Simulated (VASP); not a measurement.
# MgC6 (P6/mmm) in VASP: a series of runs

MgC6 is run at these levels: PBE; tasks: relaxation of cell and atoms, single point.

All numbers are computed with VASP 6.6.1; they aren't measurements. Logs are shortened: lines on timing, memory, paths and dates and some standing lists are left out, and cuts for length are marked.

## 1. The cell of the first run

The structure is hexagonal, space group P6/mmm (No. 191). Conventional cell: a = 4.329 Å, b = 4.329 Å, c = 4.682 Å, α = 90.00°, β = 90.00°, γ = 120.00°. Within 3.8 Å of Mg (site symmetry 6/mmm) lie 24 C at 2.75 to 3.72 Å. Within 1.9 Å of C (site symmetry m2m) lie 3 C at 1.44 to 1.45 Å.

The cell was generated, and may not be a known phase.

## 2. Relaxation of cell and atoms, PBE

INCAR reads:

```
SYSTEM = MgC6
  ALGO = Normal
  EDIFF = 1E-7
  EDIFFG = -0.01
  ENCUT = 600
  GGA = PE
  IBRION = 2
  ISIF = 3
  ISMEAR = 0
  LASPH = .True.
  LCHARG = .False.
  LREAL = .False.
  LWAVE = .False.
  NELM = 100
  NSW = 100
  PREC = Accurate
  SIGMA = 0.1
```

KPOINTS reads:

```
k-points
0
Gamma
  12 12 8
  0 0 0
```

POSCAR reads:

```
MgC6
1.0
    4.3294797200      0.0000000000      0.0000000000
   -2.1647398600      3.7494394300      0.0000000000
    0.0000000000      0.0000000000      4.6818024500
Mg C
1 6
Direct
    0.0000000000      0.0000000000      0.0000000000
    0.3328968300      0.0000000000      0.5000000000
    0.6671031700      0.0000000000      0.5000000000
    0.0000000000      0.3328968300      0.5000000000
    0.0000000000      0.6671031700      0.5000000000
    0.6671031700      0.6671031700      0.5000000000
    0.3328968300      0.3328968300      0.5000000000
```

Potentials or basis: VASP PAW PBE potentials, release 64 (Mg, C).

Run with:

```console
$ cat potpaw_PBE.64/Mg/POTCAR potpaw_PBE.64/C/POTCAR > POTCAR
$ mpirun -np 1 vasp_std > vasp.out
```

OUTCAR:

```text
SYSTEM = MgC6
   EDIFF = 1E-7
   EDIFFG = -0.01
   ENCUT = 600
   GGA = PE
   IBRION = 2
   ISIF = 3
   ISMEAR = 0
   LASPH = .True.
   LREAL = .False.
   NELM = 100
   NSW = 100
   PREC = Accurate

 ion  position               nearest neighbor table
   1  0.000  0.000  0.000-   2 2.75   3 2.75   2 2.75   3 2.75   6 2.75   7 2.75   4 2.75   5 2.75
                             4 2.75   5 2.75   6 2.75   7 2.75
   2  0.333  0.000  0.500-   5 1.44   7 1.44   3 1.45   1 2.75   1 2.75
   3  0.667  0.000  0.500-   4 1.44   6 1.44   2 1.45   1 2.75   1 2.75
   4  0.000  0.333  0.500-   7 1.44   3 1.44   5 1.45   1 2.75   1 2.75
   5  0.000  0.667  0.500-   6 1.44   2 1.44   4 1.45   1 2.75   1 2.75
   6  0.667  0.667  0.500-   5 1.44   3 1.44   7 1.45   1 2.75   1 2.75
   7  0.333  0.333  0.500-   4 1.44   2 1.44   6 1.45   1 2.75   1 2.75

  LATTYP: Found a hexagonal cell.
 ALAT       =     4.3294797200
 C/A-ratio  =     1.0813776141

  Lattice vectors:

 A1 = (   4.3294797200,   0.0000000000,   0.0000000000)
 A2 = (  -2.1647398600,   3.7494394300,   0.0000000000)
 A3 = (   0.0000000000,   0.0000000000,   4.6818024500)

Analysis of symmetry for initial positions (statically):
=====================================================================
 Subroutine PRICEL returns:
 Original cell was already a primitive cell.

 Routine SETGRP: Setting up the symmetry group for a
 hexagonal supercell.

 Subroutine GETGRP returns: Found 24 space group operations
 (whereof 24 operations were pure point group operations)
 out of a pool of 24 trial point group operations.

The static configuration has the point symmetry D_6h.

Analysis of symmetry for dynamics (positions and initial velocities):
=====================================================================
 Subroutine PRICEL returns:
 Original cell was already a primitive cell.

 Routine SETGRP: Setting up the symmetry group for a
 hexagonal supercell.

 Subroutine GETGRP returns: Found 24 space group operations
 (whereof 24 operations were pure point group operations)
 out of a pool of 24 trial point group operations.

The dynamic configuration has the point symmetry D_6h.

 Subroutine INISYM returns: Found 24 space group operations
 (whereof 24 operations are pure point group operations),
 and found     1 'primitive' translations

----------------------------------------------------------------------------------------

                                     Primitive cell

  volume of cell :      76.0003

  direct lattice vectors                    reciprocal lattice vectors
     4.329479720  0.000000000  0.000000000     0.230974635  0.133353268  0.000000000
    -2.164739860  3.749439430  0.000000000     0.000000000  0.266706535  0.000000000
     0.000000000  0.000000000  4.681802450     0.000000000  0.000000000  0.213592951

  length of vectors
     4.329479720  4.329479726  4.681802450     0.266706536  0.266706535  0.213592951

  position of ions in fractional coordinates (direct lattice)
     0.000000000  0.000000000  0.000000000
     0.332896830  0.000000000  0.500000000
     0.667103170  0.000000000  0.500000000
     0.000000000  0.332896830  0.500000000
     0.000000000  0.667103170  0.500000000
     0.667103170  0.667103170  0.500000000
     0.332896830  0.332896830  0.500000000

  ion indices of the primitive-cell ions
   primitive index   ion index
                 1           1
                 2           2
                 3           3
                 4           4
                 5           5
                 6           6
                 7           7

----------------------------------------------------------------------------------------

 KPOINTS: k-points

Automatic generation of k-mesh.
 Grid dimensions read from file:
 generate k-points for:   12   12    8

 Generating k-lattice:

  Cartesian coordinates                     Fractional coordinates (reciprocal lattice)
     0.019247886  0.011112772  0.000000000     0.083333333  0.000000000  0.000000000
     0.000000000  0.022225545  0.000000000     0.000000000  0.083333333  0.000000000
     0.000000000  0.000000000  0.026699119     0.000000000  0.000000000  0.125000000

  Length of vectors
     0.022225545  0.022225545  0.026699119

  Shift w.r.t. Gamma in fractional coordinates (k-lattice)
     0.000000000  0.000000000  0.000000000

 Subroutine IBZKPT returns following result:
 ===========================================

 Found     95 irreducible k-points:

 Following reciprocal coordinates:
            Coordinates               Weight
  0.000000  0.000000  0.000000      1.000000
  0.083333  0.000000  0.000000      6.000000
  0.166667  0.000000  0.000000      6.000000
  0.250000  0.000000  0.000000      6.000000
  0.333333 -0.000000  0.000000      6.000000
  0.416667  0.000000  0.000000      6.000000
[... 16 lines left out ...]
  0.250000  0.000000  0.125000     12.000000
  0.333333 -0.000000  0.125000     12.000000
 [... further k-points ...]
   k-points           NKPTS =     95   k-points in BZ     NKDIM =     95   number of bands    NBANDS=     17
   number of dos      NEDOS =    301   number of ions     NIONS =      7
   total plane-waves  NPLWV =  51840
   dimension x,y,z NGX =    36 NGY =   36 NGZ =   40
   dimension x,y,z NGXF=    72 NGYF=   72 NGZF=   80
   ions per type =               1   6
   NGX,Y,Z   is equivalent  to a cutoff of  13.82, 13.82, 14.20 a.u.
   NGXF,Y,Z  is equivalent  to a cutoff of  27.65, 27.65, 28.41 a.u.
 SYSTEM =  MgC6
   PREC   = accura    normal or accurate (medium, high low for compatibility)
   ISTART =      0    job   : 0-new  1-cont  2-samecut
   ICHARG =      2    charge: 1-file 2-atom 10-const
   ISPIN  =      1    spin polarized calculation?
   LNONCOLLINEAR =      F non collinear calculations
   LSORBIT =      F    spin-orbit coupling
   LASPH  =      T    aspherical Exc in radial PAW
   ENCUT  =  600.0 eV  44.10 Ry    6.64 a.u.   8.65  8.65  9.35*2*pi/ulx,y,z
   NELM   =    100;   NELMIN=  2; NELMDL= -5     # of ELM steps
   EDIFF  = 0.1E-06   stopping-criterion for ELM
   LREAL  =      F    real-space projection
   EDIFFG = -.1E-01   stopping-criterion for IOM
   NSW    =    100    number of steps for IOM
   IBRION =      2    ionic relax: 0-MD 1-quasi-New 2-CG
   NFREE  =      1    steps in history (QN), initial steepest desc. (CG)
   ISIF   =      3    stress and relaxation
   ISYM   =      2    0-nonsym 1-usesym 2-fastsym
   POTIM  = 0.5000    time-step for ionic-motion
   TEBEG  =    0.0;   TEEND  =   0.0 temperature during run
   PSTRESS=    0.0 pullay stress
   NELECT =      26.0000    total number of electrons
   NUPDOWN=      -1.0000    fix difference up-down
   EMIN   =  10.00;   EMAX   =-10.00  energy-range for DOS
   EFERMI =   0.00;   METHOD = LEGACY
   ISMEAR =     0;   SIGMA  =   0.10  broadening in eV -4-tet -1-fermi 0-gaus
   EFERMI_NEDOS =   21; number of points for ismear=-14 and -15
   IALGO  =     38    algorithm
   IMIX   =      4    mixing-type and parameters
     AMIX     =   0.40;   BMIX     =  1.00
     AMIX_MAG =   1.60;   BMIX_MAG =  1.00
  volume/ion in A,a.u.               =      10.86        73.27
  Fermi-wavevector in a.u.,A,eV,Ry     =   1.144970  2.163680 17.836654  1.310957
  Thomas-Fermi vector in A             =   2.281660
   LORBIT       =      0    0 simple, 1 ext, 2 COOP (PROOUT), +10 PAW based schemes
   GGA     = PE    functional components
   LHFCALC =     F    Hartree Fock is set to
   AEXX    =    0.0000 exact exchange contribution
   IVDW    =     0    specifies the selected vdW correction
   LEPSILON=     F    determine dielectric tensor
   LRPA    =     F    only Hartree local field effects (RPA)
 conjugate gradient relaxation of ions
 non-spin polarized calculation
 Gauss-broadening in eV      SIGMA  =   0.10
  energy-cutoff  :      600.00
  volume of cell :       76.00
 maximum number of plane-waves:      2559
 NGX is ok and might be reduce to    36

--------------------------------------- Ionic step        1  -------------------------------------------

 number of electron      26.0000001 magnetization

 Free energy of the ion-electron system (eV)
  ---------------------------------------------------
  ext. energy  EPLUGINS =         0.00000000
  ---------------------------------------------------
  free energy    TOTEN  =       -55.06408569 eV

  energy without entropy =      -55.05332251  energy(sigma->0) =      -55.05870410

------------------------ aborting loop because EDIFF is reached ----------------------------------------

  FORCE on cell =-STRESS in cart. coord.  units (eV):
  Direction    XX          YY          ZZ          XY          YZ          ZX
  --------------------------------------------------------------------------------------
  -------------------------------------------------------------------------------------
  Total       -1.7055452     -1.7055452      0.2175408      0.0000000     -0.0000000      0.0000000
  in kB      -35.9549487    -35.9549489      4.5860221      0.0000000     -0.0000000      0.0000000
  external PRESSURE =     -22.4412918 kB  Pullay stress =       0.0000000 kB
[... 104 lines left out ...]
  FREE ENERGIE OF THE ION-ELECTRON SYSTEM (eV)
  ---------------------------------------------------
  free  energy   TOTEN  =       -55.0766838160 eV

  energy  without entropy=      -55.0666056970  energy(sigma->0) =      -55.07164476

 E-fermi :   4.9959     XC(G=0):  -9.6618

 val. band max:        4.9934864681   @ k =   0.3333   0.0833   0.3750
 cond. band min:       5.0029931144   @ k =   0.4167   0.0833   0.3750
 fundamental gap:      0.0095066463
 Fermi energy:         4.9959385114

 k-point     1 :       0.0000    0.0000    0.0000
  band No.  band energies     occupation
      1     -15.6233      2.00000
      2      -8.7461      2.00000
      3      -8.7461      2.00000
      4      -8.6527      2.00000
      5      -8.6527      2.00000
      6      -6.7180      2.00000
[... 457 lines left out ...]
      4      -9.1348      2.00000
      5      -5.7692      2.00000
      6      -4.2192      2.00000
[... 9 lines left out ...]
     16       7.4850      0.00000
     17       9.8339      0.00000

 [... further k-points ...]

[... ionic steps 4 to 44 ...]

--------------------------------------- Ionic step       45  -------------------------------------------

 number of electron      25.9999999 magnetization

------------------------ aborting loop because EDIFF is reached ----------------------------------------
[... 77 lines left out ...]
--------------------------------------- Ionic step       47  -------------------------------------------

 number of electron      25.9999999 magnetization

 Free energy of the ion-electron system (eV)
  ---------------------------------------------------
  ext. energy  EPLUGINS =         0.00000000
  ---------------------------------------------------
  free energy    TOTEN  =       -55.49194116 eV

  energy without entropy =      -55.48632385  energy(sigma->0) =      -55.48913250

 E-fermi :   2.9236     XC(G=0):  -8.5380

 val. band max:        2.8866209346   @ k =   0.5000   0.0000   0.3750
 cond. band min:       2.9299494715   @ k =   0.3333   0.2500   0.2500
 fundamental gap:      0.0433285369
 Fermi energy:         2.9236214358

 k-point     1 :       0.0000    0.0000    0.0000
  band No.  band energies     occupation
      1     -17.4103      2.00000
      2     -10.4868      2.00000
      3     -10.4868      2.00000
      4     -10.4483      2.00000
      5     -10.4483      2.00000
      6      -8.4588      2.00000
[... 457 lines left out ...]
      4     -10.9324      2.00000
      5      -7.5415      2.00000
      6      -6.0163      2.00000
[... 9 lines left out ...]
     16       6.0214      0.00000
     17       7.1273      0.00000

 [... further k-points ...]
[... 5 lines left out ...]
  --------------------------------------------------------------------------------------
  -------------------------------------------------------------------------------------
  Total       -0.0127074     -0.0127074      0.0010871      0.0000000     -0.0000000     -0.0000000
  in kB       -0.2070429     -0.2070429      0.0177116      0.0000000     -0.0000000     -0.0000000
  external PRESSURE =      -0.1321247 kB  Pullay stress =       0.0000000 kB
[... 22 lines left out ...]
  FREE ENERGIE OF THE ION-ELECTRON SYSTEM (eV)
  ---------------------------------------------------
  free  energy   TOTEN  =       -55.4919411579 eV

  energy  without entropy=      -55.4863238478  energy(sigma->0) =      -55.48913250

 reached required accuracy - stopping structural energy minimisation
```

It took 45 min on 1 thread of Intel Xeon Platinum 8488C (Sapphire Rapids), shared host; peak memory 0.32 GiB.

Results:

- Free energy: -55.4919 eV
- Relaxed volume: 14.05 Å³/atom
- Relaxed cell: a = 4.269 Å, b = 4.269 Å, c = 6.231 Å, α = 90.00°, β = 90.00°, γ = 120.00°
- Space group after relaxing (to 0.1 Å): P6/mmm (No. 191)
- Energy gained by relaxing: 61.1 meV/atom
- Ionic steps: 47
- Pressure after relaxing: 0.0 GPa
- Largest force after relaxing: 0.005 eV/Å
- Band gap on the k mesh: zero (bands 13 and 14 overlap by 1.55 eV)

Forces in eV/Å, atoms in the order of the input:
```
Mg   0.000  0.000  0.000
C    0.005  0.000  0.000
C   -0.005  0.000  0.000
C   -0.002  0.004  0.000
C    0.002 -0.004  0.000
C   -0.002 -0.004  0.000
C    0.002  0.004  0.000
```

The path:
```csv
step,energy change (eV),largest force (eV/Å),pressure (GPa),volume (Å³)
1,0.0000,0.3845,-2.24,76.00
3,-0.0126,0.0812,-0.31,75.50
5,-0.0137,0.0274,0.46,75.37
7,-0.0193,0.0530,1.11,76.06
9,-0.0691,0.4606,4.11,79.11
11,0.0710,2.1985,16.15,90.20
13,-0.1382,1.2360,9.92,84.77
15,-0.1383,1.2372,9.93,84.79
17,-0.1388,1.2428,9.97,84.86
19,-0.1404,1.2650,10.13,85.15
21,-0.1436,1.3545,10.77,86.30
23,-0.1536,1.3105,10.61,86.53
25,-0.1964,1.1147,9.93,87.59
27,-0.3225,0.3756,7.43,91.84
29,-0.3743,0.4133,4.90,96.90
31,-0.4246,0.0568,0.99,98.60
33,-0.4261,0.1561,0.15,98.99
35,-0.4271,0.0044,-0.19,99.11
37,-0.4272,0.0000,-0.14,99.07
39,-0.4273,0.0308,0.14,98.79
41,-0.4274,0.0232,0.15,98.72
43,-0.4277,0.0109,0.20,98.41
45,-0.4277,0.0223,0.21,98.30
47,-0.4279,0.0049,-0.01,98.33
```

Final structure:
```xyz
7
Lattice="4.2688 0.0000 0.0000 -2.1344 3.6969 0.0000 0.0000 0.0000 6.2311" Properties=species:S:1:pos:R:3 pbc="T T T"
Mg    0.0000    0.0000    0.0000
C     1.4227    0.0000    3.1155
C     2.8461    0.0000    3.1155
C     3.5574    1.2321    3.1155
C    -1.4230    2.4648    3.1155
C     1.4230    2.4648    3.1155
C     0.7114    1.2321    3.1155
```

Levels at points of the mesh, in eV from the Fermi level:
```
           k point  band 11  band 12  band 13  band 14  band 15  band 16
(0.00, 0.00, 0.00)    -2.77    -0.94    -0.94    -0.82    -0.82     3.56
(0.50, 0.00, 0.00)    -6.23    -3.25    -0.61     0.45     0.69     4.67
(0.00, 0.00, 0.50)    -1.97    -0.96    -0.96    -0.84    -0.84     1.49
(0.50, 0.00, 0.50)    -6.28    -3.28     0.06     0.78     1.13     3.31
```

Caveat: the volume moved by over 15 % at a fixed basis, so the end points are rough.

## 3. Single point, PBE

INCAR reads:

```
SYSTEM = MgC6
ALGO = Normal ; EDIFF = 1E-7
ENCUT = 520 ; GGA = PE
ISIF = 2 ; ISMEAR = 0
LASPH = .TRUE. ; LCHARG = .FALSE.
LREAL = .FALSE. ; LWAVE = .FALSE.
NBANDS = 22 ; NELM = 100
PREC = Accurate ; SIGMA = 0.1
```

KPOINTS reads:

```
k-points
0
G
  6 6 4
  0 0 0
```

POSCAR is that of step 2.

Potentials or basis: VASP PAW PBE potentials, release 64 (Mg, C).

Run with:

```console
$ cat potpaw_PBE.64/Mg/POTCAR potpaw_PBE.64/C/POTCAR > POTCAR
$ mpirun -np 1 vasp_std > vasp.out
```

Wall time 27 s (1 thread of Intel Xeon Platinum 8488C (Sapphire Rapids), shared host); peak memory 0.19 GiB.

Results (log left out):

| Quantity | Value |
| --- | --- |
| Free energy | -55.0964 eV |
| Pressure | -2.3 GPa |
| Largest force | 0.333 eV/Å |
| Band gap on the k mesh | zero (bands 13 and 14 overlap by 3.80 eV) |

Forces in eV/Å, atoms in the order of the input:
```
Mg   0.000  0.000  0.000
C    0.333  0.000  0.000
C   -0.333  0.000  0.000
C   -0.167  0.288  0.000
C    0.167 -0.288  0.000
C   -0.167 -0.288  0.000
C    0.167  0.288  0.000
```

Stress tensor (GPa, compression positive):
```
-4.04  0.00  0.00
 0.00 -4.04  0.00
 0.00  0.00  1.18
```

Levels at points of the mesh, in eV from the Fermi level:
```csv
k point,band 10,band 11,band 12,band 13,band 14,band 15,band 16,band 17
"(0.00, 0.00, 0.00)",-4.20,-2.51,-1.82,-1.82,-1.30,-1.30,5.77,5.77
"(0.50, 0.00, 0.00)",-7.00,-6.63,-3.88,-0.43,0.02,0.47,4.33,4.66
"(0.00, 0.00, 0.50)",-4.20,-2.12,-2.12,-1.57,-1.57,0.21,4.27,5.59
"(0.50, 0.00, 0.50)",-7.44,-7.07,-4.18,-0.57,2.34,2.85,4.42,4.55
```

Caveat: the stress differs along the axes, from -4 to 1 GPa.

(Part 1 of 2 ends here.)

The gap in the log of VASP goes by the Fermi energy; the results here count the filled bands.